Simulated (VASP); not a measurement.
# Si6Sn (I4mm) in VASP: single point with PBE

Aim: the single point of Si6Sn with PBE.

Program: VASP 6.6.1. These are calculated values, not measurements. Logs are shortened: lines on timing, memory, paths and dates and some standing lists are left out, and cuts for length are marked.

### Step 1. The cell of the first run

Symmetry: I4mm, No. 107, tetragonal system. The conventional cell has a = 5.007 Å, b = 5.007 Å, c = 11.754 Å, α = 90.00°, β = 90.00°, γ = 90.00°. Si (site symmetry m) has 6 Si at 2.42 to 2.59 Å and 1 Sn at 2.91 Å within 3.2 Å. Si (site symmetry 4mm) has 5 Si at 2.27 to 2.57 Å within 3.0 Å. Within 3.0 Å of Si (site symmetry 4mm) lie 5 Si at 2.27 to 2.49 Å. Sn (site symmetry 4mm) has 8 Si at 2.91 to 3.56 Å within 3.8 Å.

The cell was generated, and may not be a known phase.

### Step 2. Single point, PBE

The input, INCAR:

```
PREC = Accurate
ENCUT = 500
EDIFF = 1E-6
ISMEAR = 0
SIGMA = 0.2
LREAL = False
LASPH = True
NELM = 120
ALGO = Normal
ISIF = 2
LWAVE = False
LCHARG = False
GGA = PE
NBANDS = 28
GGA_COMPAT = False
```

The input, KPOINTS:

```
Automatic mesh
0
Gamma
  4 4 4
```

The input, POSCAR:

```
Si6Sn
1.0
   -2.5036357076      2.5036357076      5.8772393142
    2.5036357076     -2.5036357076      5.8772393142
    2.5036357076      2.5036357076     -5.8772393142
Si Sn
6 1
Direct
    0.5694906448      0.5694906448      0.4832461485
    0.0862444964      0.0862444964      0.5167538515
    0.5694906448      0.0862444964      0.0000000000
    0.0862444964      0.5694906448      0.0000000000
    0.1652280185      0.1652280185      0.0000000000
    0.9719740970      0.9719740970      0.0000000000
    0.6349350321      0.6349350321      0.0000000000
```

Potentials or basis: VASP PAW PBE potentials, release 64 (Si, Sn_d).

Launch:

```
$ cat potpaw_PBE.64/Si/POTCAR potpaw_PBE.64/Sn_d/POTCAR > POTCAR
$ mpirun -np 1 vasp_std > vasp.out
```

OUTCAR:

```text
PREC = Accurate
   ENCUT = 500
   EDIFF = 1E-6
   ISMEAR = 0
   LREAL = False
   LASPH = True
   NELM = 120
   ISIF = 2
   GGA = PE

 ion  position               nearest neighbor table
   1  0.569  0.569  0.483-   3 2.42   4 2.42   6 2.49   5 2.57   4 2.59   3 2.59   7 2.91
   2  0.086  0.086  0.517-   3 2.42   4 2.42   6 2.49   5 2.57   4 2.59   3 2.59   7 2.91
   3  0.569  0.086  0.000-   1 2.42   2 2.42   6 2.49   5 2.57   2 2.59   1 2.59   7 2.91
   4  0.086  0.569  0.000-   1 2.42   2 2.42   6 2.49   5 2.57   2 2.59   1 2.59   7 2.91
   5  0.165  0.165  0.000-   6 2.27   1 2.57   4 2.57   3 2.57   2 2.57
   6  0.972  0.972  0.000-   5 2.27   2 2.49   4 2.49   3 2.49   1 2.49
   7  0.635  0.635  0.000-   1 2.91   4 2.91   3 2.91   2 2.91

  LATTYP: Found a body centered tetragonal cell.
 ALAT       =     5.0072714152
 C/A-ratio  =     2.3474818227

  Lattice vectors:

 A1 = (  -2.5036357076,   2.5036357076,   5.8772393142)
 A2 = (   2.5036357076,  -2.5036357076,   5.8772393142)
 A3 = (   2.5036357076,   2.5036357076,  -5.8772393142)

Analysis of symmetry for initial positions (statically):
=====================================================================
 Subroutine PRICEL returns:
 Original cell was already a primitive cell.

 Routine SETGRP: Setting up the symmetry group for a
 body centered tetragonal supercell.

 Subroutine GETGRP returns: Found  8 space group operations
 (whereof  8 operations were pure point group operations)
 out of a pool of 16 trial point group operations.

The static configuration has the point symmetry C_4v.

Analysis of symmetry for dynamics (positions and initial velocities):
=====================================================================
 Subroutine PRICEL returns:
 Original cell was already a primitive cell.

 Routine SETGRP: Setting up the symmetry group for a
 body centered tetragonal supercell.

 Subroutine GETGRP returns: Found  8 space group operations
 (whereof  8 operations were pure point group operations)
 out of a pool of 16 trial point group operations.

The dynamic configuration has the point symmetry C_4v.

 Subroutine INISYM returns: Found  8 space group operations
 (whereof  8 operations are pure point group operations),
 and found     1 'primitive' translations

----------------------------------------------------------------------------------------

                                     Primitive cell

  volume of cell :     147.3587

  direct lattice vectors                    reciprocal lattice vectors
    -2.503635708  2.503635708  5.877239314     0.000000000  0.199709566  0.085073956
     2.503635708 -2.503635708  5.877239314     0.199709566  0.000000000  0.085073956
     2.503635708  2.503635708 -5.877239314     0.199709566  0.199709566  0.000000000

  length of vectors
     6.861364694  6.861364694  6.861364694     0.217074846  0.217074846  0.282431976

  position of ions in fractional coordinates (direct lattice)
     0.569490645  0.569490645  0.483246149
     0.086244496  0.086244496  0.516753851
     0.569490645  0.086244496  0.000000000
     0.086244496  0.569490645  0.000000000
     0.165228019  0.165228019  0.000000000
     0.971974097  0.971974097  0.000000000
     0.634935032  0.634935032  0.000000000

  ion indices of the primitive-cell ions
   primitive index   ion index
                 1           1
                 2           2
                 3           3
                 4           4
                 5           5
                 6           6
                 7           7

----------------------------------------------------------------------------------------

 KPOINTS: Automatic mesh

Automatic generation of k-mesh.
 Grid dimensions read from file:
 generate k-points for:    4    4    4

 Generating k-lattice:

  Cartesian coordinates                     Fractional coordinates (reciprocal lattice)
     0.000000000  0.049927391  0.021268489     0.250000000  0.000000000  0.000000000
     0.049927391  0.000000000  0.021268489     0.000000000  0.250000000  0.000000000
     0.049927391  0.049927391  0.000000000     0.000000000  0.000000000  0.250000000

  Length of vectors
     0.054268711  0.054268711  0.070607994

  Shift w.r.t. Gamma in fractional coordinates (k-lattice)
     0.000000000  0.000000000  0.000000000

 Subroutine IBZKPT returns following result:
 ===========================================

 Found     13 irreducible k-points:

 Following reciprocal coordinates:
            Coordinates               Weight
  0.000000  0.000000  0.000000      1.000000
  0.250000  0.000000  0.000000      8.000000
  0.500000  0.000000  0.000000      4.000000
  0.250000  0.250000  0.000000      8.000000
  0.500000  0.250000  0.000000     16.000000
 -0.250000  0.250000  0.000000      4.000000
  0.500000  0.500000  0.000000      2.000000
  0.250000  0.250000  0.250000      2.000000
 -0.250000  0.250000  0.250000      4.000000
  0.500000  0.500000  0.250000      4.000000
 -0.250000  0.500000  0.250000      8.000000
 -0.250000 -0.250000  0.250000      2.000000
  0.500000  0.500000  0.500000      1.000000
   k-points           NKPTS =     13   k-points in BZ     NKDIM =     13   number of bands    NBANDS=     28
   number of dos      NEDOS =    301   number of ions     NIONS =      7
   total plane-waves  NPLWV = 125000
   dimension x,y,z NGX =    50 NGY =   50 NGZ =   50
   dimension x,y,z NGXF=   100 NGYF=  100 NGZF=  100
   ions per type =               6   1
   NGX,Y,Z   is equivalent  to a cutoff of  12.11, 12.11, 12.11 a.u.
   NGXF,Y,Z  is equivalent  to a cutoff of  24.23, 24.23, 24.23 a.u.
 SYSTEM =  unknown system
   PREC   = accura    normal or accurate (medium, high low for compatibility)
   ISTART =      0    job   : 0-new  1-cont  2-samecut
   ICHARG =      2    charge: 1-file 2-atom 10-const
   ISPIN  =      1    spin polarized calculation?
   LNONCOLLINEAR =      F non collinear calculations
   LSORBIT =      F    spin-orbit coupling
   LASPH  =      T    aspherical Exc in radial PAW
   ENCUT  =  500.0 eV  36.75 Ry    6.06 a.u.  12.51 12.51 12.51*2*pi/ulx,y,z
   NELM   =    120;   NELMIN=  2; NELMDL= -5     # of ELM steps
   EDIFF  = 0.1E-05   stopping-criterion for ELM
   LREAL  =      F    real-space projection
   EDIFFG = 0.1E-04   stopping-criterion for IOM
   NSW    =      0    number of steps for IOM
   IBRION =     -1    ionic relax: 0-MD 1-quasi-New 2-CG
   NFREE  =      0    steps in history (QN), initial steepest desc. (CG)
   ISIF   =      2    stress and relaxation
   ISYM   =      2    0-nonsym 1-usesym 2-fastsym
   POTIM  = 0.5000    time-step for ionic-motion
   TEBEG  =    0.0;   TEEND  =   0.0 temperature during run
   PSTRESS=    0.0 pullay stress
   NELECT =      38.0000    total number of electrons
   NUPDOWN=      -1.0000    fix difference up-down
   EMIN   =  10.00;   EMAX   =-10.00  energy-range for DOS
   EFERMI =   0.00;   METHOD = LEGACY
   ISMEAR =     0;   SIGMA  =   0.20  broadening in eV -4-tet -1-fermi 0-gaus
   EFERMI_NEDOS =   21; number of points for ismear=-14 and -15
   IALGO  =     38    algorithm
   IMIX   =      4    mixing-type and parameters
     AMIX     =   0.40;   BMIX     =  1.00
     AMIX_MAG =   1.60;   BMIX_MAG =  1.00
  volume/ion in A,a.u.               =      21.05       142.06
  Fermi-wavevector in a.u.,A,eV,Ry     =   1.042023  1.969139 14.773380  1.085813
  Thomas-Fermi vector in A             =   2.176670
   LORBIT       =      0    0 simple, 1 ext, 2 COOP (PROOUT), +10 PAW based schemes
   GGA     = PE    functional components
   LHFCALC =     F    Hartree Fock is set to
   AEXX    =    0.0000 exact exchange contribution
   IVDW    =     0    specifies the selected vdW correction
   LEPSILON=     F    determine dielectric tensor
   LRPA    =     F    only Hartree local field effects (RPA)
 non-spin polarized calculation
 Gauss-broadening in eV      SIGMA  =   0.20
  energy-cutoff  :      500.00
  volume of cell :      147.36
 maximum number of plane-waves:      3765
   NGX = 25   NGY = 25   NGZ = 25

 number of electron      38.0000001 magnetization

 Free energy of the ion-electron system (eV)
  ---------------------------------------------------
  ext. energy  EPLUGINS =         0.00000000
  ---------------------------------------------------
  free energy    TOTEN  =       -32.85909005 eV

  energy without entropy =      -32.80422695  energy(sigma->0) =      -32.83165850

 E-fermi :   6.5184     XC(G=0):  -9.5814

 val. band max:        6.4611827141   @ k =   0.5000   0.2500   0.0000
 cond. band min:       6.6255578983   @ k =   0.2500   0.2500   0.2500
 fundamental gap:      0.1643751843
 Fermi energy:         6.5183944064

 k-point     1 :       0.0000    0.0000    0.0000
  band No.  band energies     occupation
      1     -15.0634      2.00000
      2     -15.0627      2.00000
      3     -15.0590      2.00000
      4     -15.0590      2.00000
      5     -15.0513      2.00000
      6      -6.6565      2.00000
[... 20 lines left out ...]
     27       9.6994      0.00000
     28      10.0011      0.00000

 k-point     2 :       0.2500    0.0000    0.0000
  band No.  band energies     occupation
      1     -15.0638      2.00000
      2     -15.0620      2.00000
      3     -15.0594      2.00000
      4     -15.0589      2.00000
      5     -15.0509      2.00000
      6      -6.2945      2.00000
[... 20 lines left out ...]
     27       9.8710      0.00000
     28      10.2741      0.00000

 k-point     3 :       0.5000    0.0000    0.0000
  band No.  band energies     occupation
      1     -15.0642      2.00000
      2     -15.0613      2.00000
      3     -15.0598      2.00000
      4     -15.0588      2.00000
      5     -15.0505      2.00000
      6      -5.3294      2.00000
[... 275 lines left out ...]
      3     -15.0589      2.00000
      4     -15.0589      2.00000
      5     -15.0511      2.00000
      6      -6.5669      2.00000
[... 20 lines left out ...]
     27       9.3542      0.00000
     28      11.2031      0.00000

 k-point    13 :       0.5000    0.5000    0.5000
  band No.  band energies     occupation
      1     -15.0634      2.00000
      2     -15.0627      2.00000
      3     -15.0589      2.00000
      4     -15.0589      2.00000
      5     -15.0510      2.00000
      6      -6.4636      2.00000
[... 20 lines left out ...]
     27       9.2303      0.00000
     28      10.8589      0.00000

------------------------ aborting loop because EDIFF is reached ----------------------------------------

  FORCE on cell =-STRESS in cart. coord.  units (eV):
  Direction    XX          YY          ZZ          XY          YZ          ZX
  --------------------------------------------------------------------------------------
  -------------------------------------------------------------------------------------
  Total        0.1475599      0.1475599      0.3710304      0.0000000      0.0000000      0.0000000
  in kB        1.6043659      1.6043659      4.0340791      0.0000000      0.0000000      0.0000000
  external PRESSURE =       2.4142703 kB  Pullay stress =       0.0000000 kB

 VOLUME and BASIS-vectors are now :
 -----------------------------------------------------------------------------
  energy-cutoff  :      500.00
  volume of cell :      147.36
      direct lattice vectors                 reciprocal lattice vectors
    -2.503635708  2.503635708  5.877239314     0.000000000  0.199709566  0.085073956
     2.503635708 -2.503635708  5.877239314     0.199709566  0.000000000  0.085073956
     2.503635708  2.503635708 -5.877239314     0.199709566  0.199709566  0.000000000

 POSITION                                       TOTAL-FORCE (eV/Angst)
 -----------------------------------------------------------------------------------
      1.20987      1.20987      3.85391         0.005237      0.005237     -0.004058
      1.29376      1.29376     -2.02333        -0.005237     -0.005237     -0.004058
     -1.20987      1.20987      3.85391        -0.005237      0.005237     -0.004058
      1.20987     -1.20987      3.85391         0.005237     -0.005237     -0.004058
      0.00000      0.00000      1.94217        -0.000000     -0.000000     -0.011578
      0.00000      0.00000     11.42505         0.000000      0.000000      0.029760
      0.00000      0.00000      7.46333        -0.000000     -0.000000     -0.001952
 -----------------------------------------------------------------------------------
    total drift:                                0.000001      0.000001     -0.000277

  FREE ENERGIE OF THE ION-ELECTRON SYSTEM (eV)
  ---------------------------------------------------
  free  energy   TOTEN  =       -32.8590900517 eV

  energy  without entropy=      -32.8042269512  energy(sigma->0) =      -32.83165850
```

Run time: 2.3 min. Hardware: 1 thread of Intel Xeon 8481C, shared host; peak memory 0.36 GiB.

Results:

* Free energy: -32.8591 eV
* Pressure: 0.2 GPa
* Largest force: 0.030 eV/Å
* Band gap on the k mesh: zero (bands 19 and 20 overlap by 1.23 eV)

Forces in eV/Å, atoms in the order of the input:
```
Si   0.005  0.005 -0.004
Si  -0.005 -0.005 -0.004
Si  -0.005  0.005 -0.004
Si   0.005 -0.005 -0.004
Si   0.000  0.000 -0.012
Si   0.000  0.000  0.030
Sn   0.000  0.000 -0.002
```

Levels at points of the mesh, in eV from the Fermi level:
```tsv
k point	band 16	band 17	band 18	band 19	band 20	band 21	band 22	band 23
(0.00, 0.00, 0.00)	-2.21	-2.21	-1.20	-0.76	1.29	1.67	2.48	2.49
(0.50, 0.00, 0.00)	-1.77	-1.31	-1.10	-0.56	-0.08	0.50	1.68	2.10
(0.50, 0.50, 0.00)	-1.56	-0.68	-0.12	0.34	0.82	0.98	1.38	1.79
(0.50, 0.50, 0.50)	-2.41	-1.66	-1.66	-1.12	-0.33	-0.33	0.24	1.18
```

Caveat: spin-orbit coupling is left out, which moves the levels of the heavy elements.

The gap in the log of VASP goes by the Fermi energy; the results here count the filled bands.